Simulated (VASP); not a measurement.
Here is a VASP 6.6.1 calculation.

The input POSCAR:

```
ZnSe2
1.0
    6.4015785282      0.0000000000      0.0000000000
    0.0000000000      6.4015785282      0.0000000000
    0.0000000000      0.0000000000      6.1971946068
Zn Se
4 8
Direct
    0.5000000000      0.5000000000      0.0000000000
    0.5000000000      0.0000000000      0.5000000000
    0.0000000000      0.5000000000      0.5000000000
    0.0000000000      0.0000000000      0.0000000000
    0.1076111940      0.8929842920      0.3906263345
    0.8923888060      0.3929842920      0.1093736655
    0.3923888060      0.1070157080      0.8906263345
    0.6076111940      0.6070157080      0.6093736655
    0.8923888060      0.1070157080      0.6093736655
    0.1076111940      0.6070157080      0.8906263345
    0.6076111940      0.8929842920      0.1093736655
    0.3923888060      0.3929842920      0.3906263345
```

File INCAR.step1:

```
SYSTEM = ZnSe2
ALGO = Normal
EDIFF = 1E-4
ENCUT = 520
GGA = PE
ISMEAR = 0
LASPH = .True.
LCHARG = .False.
LREAL = .False.
LWAVE = .True.
NBANDS = 60
NELM = 80
PREC = Accurate
SIGMA = 0.02
```

INCAR.step2

```
SYSTEM = ZnSe2
ALGO = Normal
EDIFF = 1E-6
ENCUT = 520
ISIF = 2
ISMEAR = 0
ISTART = 1
LASPH = .True.
LCHARG = .False.
LMIXTAU = .True.
LREAL = .False.
LWAVE = .False.
METAGGA = R2SCAN
NBANDS = 60
NELM = 80
PREC = Accurate
SIGMA = 0.02
```

File KPOINTS:

```
k-points
0
Gamma
  4 4 4
  0 0 0
```

Potentials or basis: VASP PAW PBE potentials, release 64 (Zn, Se).

The run is started by

```console
$ cat potpaw_PBE.64/Zn/POTCAR potpaw_PBE.64/Se/POTCAR > POTCAR
$ cp INCAR.step1 INCAR
$ mpirun -np 1 vasp_std > vasp.out
$ cp INCAR.step2 INCAR
$ mpirun -np 1 vasp_std > vasp.out
```

Predict the pressure.

-0.6 GPa.

What does it give for the band gap on the k mesh?

1.12 eV (least direct gap 1.33 eV).

Estimate the largest force.

0.004 eV/Å.

Stress tensor (GPa, compression positive):
```
-0.91  0.00  0.00
 0.00 -0.93  0.00
 0.00  0.00  0.07
```

Caveat: the cell differs from its parent crystal (biaxial strain in the a-b plane: +1.5 %, then relaxed in part); the PAW data sets were made with another functional, which shifts forces and pressure a little. A k mesh can miss the band edges.

Time and hardware: the r2SCAN single point behind this (12 atoms in its input) took 18 min of wall time on one MPI rank of Intel Xeon 8259CL. The host was shared with other jobs.
